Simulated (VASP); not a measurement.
# RuW2 in VASP: notebook

Runs on RuW2. Level: PBE. Tasks: single point.

All numbers are computed with VASP 6.6.1; they aren't measurements. Logs are shortened: lines on timing, memory, paths and dates and some standing lists are left out, and cuts for length are marked.

## (1) The cell of the first run

It takes space group Fm-3m (No. 225, cubic). The conventional cell has a = 6.011 Å, b = 6.011 Å, c = 6.011 Å, α = 90.00°, β = 90.00°, γ = 90.00°. Within 3.4 Å of Ru (site symmetry m-3m) lie 8 W at 2.60 Å. Within 3.4 Å of W (site symmetry -43m) lie 4 Ru at 2.60 Å and 6 W at 3.01 Å.

The cell was generated, and may not be a known phase.

## (2) Single point, PBE

The input, INCAR:

```
PREC = Accurate
ENCUT = 500
EDIFF = 1E-6
ISMEAR = 0
SIGMA = 0.2
LREAL = False
LASPH = True
NELM = 120
ALGO = Normal
ISIF = 2
LWAVE = False
LCHARG = False
GGA = PE
NBANDS = 28
GGA_COMPAT = False
```

The input, KPOINTS:

```
regular mesh
0
Gamma
  6 6 6
```

The input, POSCAR:

```
RuW2
1.0
    0.0000000000      3.0052594754      3.0052594754
    3.0052594754      0.0000000000      3.0052594754
    3.0052594754      3.0052594754      0.0000000000
Ru W
1 2
Direct
    0.0000000000      0.0000000000      0.0000000000
    0.2500000000      0.2500000000      0.2500000000
    0.7500000000      0.7500000000      0.7500000000
```

Potentials or basis: VASP PAW PBE potentials, release 64 (Ru_pv, W_sv).

Launch:

```
cat potpaw_PBE.64/Ru_pv/POTCAR potpaw_PBE.64/W_sv/POTCAR > POTCAR
mpirun -np 1 vasp_std > vasp.out
```

OUTCAR:

```text
PREC = Accurate
   ENCUT = 500
   EDIFF = 1E-6
   ISMEAR = 0
   LREAL = False
   LASPH = True
   NELM = 120
   ISIF = 2
   GGA = PE

 ion  position               nearest neighbor table
   1  0.000  0.000  0.000-   2 2.60   3 2.60   3 2.60   3 2.60   3 2.60   2 2.60   2 2.60   2 2.60

   2  0.250  0.250  0.250-   1 2.60   1 2.60   1 2.60   1 2.60   3 3.01   3 3.01   3 3.01   3 3.01
                             3 3.01   3 3.01
   3  0.750  0.750  0.750-   1 2.60   1 2.60   1 2.60   1 2.60   2 3.01   2 3.01   2 3.01   2 3.01
                             2 3.01   2 3.01

  LATTYP: Found a face centered cubic cell.
 ALAT       =     6.0105189508

  Lattice vectors:

 A1 = (   0.0000000000,   3.0052594754,   3.0052594754)
 A2 = (   3.0052594754,   0.0000000000,   3.0052594754)
 A3 = (   3.0052594754,   3.0052594754,   0.0000000000)

Analysis of symmetry for initial positions (statically):
=====================================================================
 Subroutine PRICEL returns:
 Original cell was already a primitive cell.

 Routine SETGRP: Setting up the symmetry group for a
 face centered cubic supercell.

 Subroutine GETGRP returns: Found 48 space group operations
 (whereof 48 operations were pure point group operations)
 out of a pool of 48 trial point group operations.

The static configuration has the point symmetry O_h .

Analysis of symmetry for dynamics (positions and initial velocities):
=====================================================================
 Subroutine PRICEL returns:
 Original cell was already a primitive cell.

 Routine SETGRP: Setting up the symmetry group for a
 face centered cubic supercell.

 Subroutine GETGRP returns: Found 48 space group operations
 (whereof 48 operations were pure point group operations)
 out of a pool of 48 trial point group operations.

The dynamic configuration has the point symmetry O_h .

 Subroutine INISYM returns: Found 48 space group operations
 (whereof 48 operations are pure point group operations),
 and found     1 'primitive' translations

----------------------------------------------------------------------------------------

                                     Primitive cell

  volume of cell :      54.2845

[... 75 lines left out ...]
   ISPIN  =      1    spin polarized calculation?
   LNONCOLLINEAR =      F non collinear calculations
   LSORBIT =      F    spin-orbit coupling
   LASPH  =      T    aspherical Exc in radial PAW
   ENCUT  =  500.0 eV  36.75 Ry    6.06 a.u.   7.75  7.75  7.75*2*pi/ulx,y,z
   NELM   =    120;   NELMIN=  2; NELMDL= -5     # of ELM steps
   EDIFF  = 0.1E-05   stopping-criterion for ELM
   LREAL  =      F    real-space projection
   EDIFFG = 0.1E-04   stopping-criterion for IOM
   NSW    =      0    number of steps for IOM
   IBRION =     -1    ionic relax: 0-MD 1-quasi-New 2-CG
   NFREE  =      0    steps in history (QN), initial steepest desc. (CG)
   ISIF   =      2    stress and relaxation
   ISYM   =      2    0-nonsym 1-usesym 2-fastsym
   POTIM  = 0.5000    time-step for ionic-motion
   TEBEG  =    0.0;   TEEND  =   0.0 temperature during run
   PSTRESS=    0.0 pullay stress
   NELECT =      42.0000    total number of electrons
   NUPDOWN=      -1.0000    fix difference up-down
   EMIN   =  10.00;   EMAX   =-10.00  energy-range for DOS
   EFERMI =   0.00;   METHOD = LEGACY
   ISMEAR =     0;   SIGMA  =   0.20  broadening in eV -4-tet -1-fermi 0-gaus
   EFERMI_NEDOS =   21; number of points for ismear=-14 and -15
   IALGO  =     38    algorithm
   IMIX   =      4    mixing-type and parameters
     AMIX     =   0.40;   BMIX     =  1.00
     AMIX_MAG =   1.60;   BMIX_MAG =  1.00
  volume/ion in A,a.u.               =      18.09       122.11
  Fermi-wavevector in a.u.,A,eV,Ry     =   1.502909  2.840086 30.731953  2.258735
  Thomas-Fermi vector in A             =   2.614088
   LORBIT       =      0    0 simple, 1 ext, 2 COOP (PROOUT), +10 PAW based schemes
   GGA     = PE    functional components
   LHFCALC =     F    Hartree Fock is set to
   AEXX    =    0.0000 exact exchange contribution
   IVDW    =     0    specifies the selected vdW correction
   LEPSILON=     F    determine dielectric tensor
   LRPA    =     F    only Hartree local field effects (RPA)
 non-spin polarized calculation
 Gauss-broadening in eV      SIGMA  =   0.20
  energy-cutoff  :      500.00
  volume of cell :       54.28
 maximum number of plane-waves:      1411
   NGX = 15   NGY = 15   NGZ = 15

 number of electron      42.0000002 magnetization

 Free energy of the ion-electron system (eV)
  ---------------------------------------------------
  ext. energy  EPLUGINS =         0.00000000
  ---------------------------------------------------
  free energy    TOTEN  =       -32.63621091 eV

  energy without entropy =      -32.54884855  energy(sigma->0) =      -32.59252973

 E-fermi :   9.3743     XC(G=0): -12.5214

 val. band max:        9.3351284443   @ k =   0.5000   0.0000   0.0000
 cond. band min:       9.3746045302   @ k =  -0.3333   0.3333   0.1667
 fundamental gap:      0.0394760859
 Fermi energy:         9.3743392626

 k-point     1 :       0.0000    0.0000    0.0000
  band No.  band energies     occupation
      1     -64.8442      2.00000
      2     -64.7920      2.00000
      3     -33.8929      2.00000
      4     -33.8929      2.00000
      5     -33.8929      2.00000
      6     -29.1570      2.00000
[... 485 lines left out ...]
     27      11.9177      0.00000
     28      13.2714      0.00000

------------------------ aborting loop because EDIFF is reached ----------------------------------------

  FORCE on cell =-STRESS in cart. coord.  units (eV):
  Direction    XX          YY          ZZ          XY          YZ          ZX
  --------------------------------------------------------------------------------------
  -------------------------------------------------------------------------------------
  Total        0.1300363      0.1300363      0.1300363      0.0000000     -0.0000000      0.0000000
  in kB        3.8379502      3.8379502      3.8379502      0.0000000     -0.0000000      0.0000000
  external PRESSURE =       3.8379502 kB  Pullay stress =       0.0000000 kB

 VOLUME and BASIS-vectors are now :
 -----------------------------------------------------------------------------
  energy-cutoff  :      500.00
  volume of cell :       54.28
      direct lattice vectors                 reciprocal lattice vectors
     0.000000000  3.005259475  3.005259475    -0.166374985  0.166374985  0.166374985
     3.005259475  0.000000000  3.005259475     0.166374985 -0.166374985  0.166374985
     3.005259475  3.005259475  0.000000000     0.166374985  0.166374985 -0.166374985

 POSITION                                       TOTAL-FORCE (eV/Angst)
 -----------------------------------------------------------------------------------
      0.00000      0.00000      0.00000        -0.000000      0.000000      0.000000
      1.50263      1.50263      1.50263         0.000000      0.000000      0.000000
      4.50789      4.50789      4.50789        -0.000000     -0.000000     -0.000000
 -----------------------------------------------------------------------------------
    total drift:                                0.000000     -0.000000      0.000000

  FREE ENERGIE OF THE ION-ELECTRON SYSTEM (eV)
  ---------------------------------------------------
  free  energy   TOTEN  =       -32.6362109062 eV

  energy  without entropy=      -32.5488485450  energy(sigma->0) =      -32.59252973
```

stdout:

```text
POSCAR found type information on POSCAR RuW
 POSCAR found :  2 types and       3 ions
 scaLAPACK will be used
 LDA part: xc-table for (Slater+PW92), standard interpolation
 POSCAR, INCAR and KPOINTS ok, starting setup
 FFT: planning ... GRIDC
 FFT: planning ... GRID_SOFT
 FFT: planning ... GRID
 WAVECAR not read
 entering main loop
```

It took 14 s on 1 thread of Intel Xeon (Emerald Rapids), shared host; peak memory 0.18 GiB.

Results:

* Free energy: -32.6362 eV
* Pressure: 0.4 GPa
* Band gap on the k mesh: zero (bands 21 and 22 overlap by 1.15 eV)

Caveat: spin-orbit coupling is left out, which moves the levels of the heavy elements.

## (3) Single point, PBE

The input, INCAR:

```
SYSTEM = RuW2
ALGO = Normal
EDIFF = 1E-6
ENCUT = 500
GGA = PE
GGA_COMPAT = .FALSE.
ISIF = 2
ISMEAR = 0
LASPH = .TRUE.
LCHARG = .TRUE.
LELF = .TRUE.
LREAL = .FALSE.
LVHAR = .TRUE.
LWAVE = .FALSE.
NBANDS = 28
NELM = 120
PREC = Accurate
SIGMA = 0.2
```

The input, KPOINTS:

```
k-points
0
G
  7 7 7
  0 0 0
```

The input, POSCAR:

```
RuW2
1.0
   -2.1275224027      2.1275224027      2.9927148025
    2.1275224027     -2.1275224027      2.9927148025
    2.1275224027      2.1275224027     -2.9927148025
Ru W
1 2
Direct
    0.0000000000      0.0000000000      0.0000000000
    0.2500000000      0.7500000000      0.5000000000
    0.7500000000      0.2500000000      0.5000000000
```

Potentials or basis: VASP PAW PBE potentials, release 64 (Ru_pv, W_sv).

Launch:

```
cat potpaw_PBE.64/Ru_pv/POTCAR potpaw_PBE.64/W_sv/POTCAR > POTCAR
mpirun -np 1 vasp_std > vasp.out
```

Run time: 38 s. Hardware: 1 thread of Intel Xeon 8481C, shared host; peak memory 0.21 GiB.

Results (log left out):

```yaml
Free_energy: -32.6918 eV
Pressure: 0.4 GPa
Band_gap_on_the_k_mesh: zero (bands 21 and 22 overlap by 1.35 eV)
```

Stress tensor (GPa, compression positive):
```
0.22 0.00 0.00
0.00 0.22 0.00
0.00 0.00 0.63
```

Levels at points of the mesh, in eV from the Fermi level:
```csv
k point,band 19,band 20,band 21,band 22,band 23,band 24
"(0.00, 0.00, 0.00)",-2.85,-2.81,0.96,1.00,2.97,2.99
```

Caveat: spin-orbit coupling is left out, which moves the levels of the heavy elements.

The gap in the log of VASP goes by the Fermi energy; the results here count the filled bands.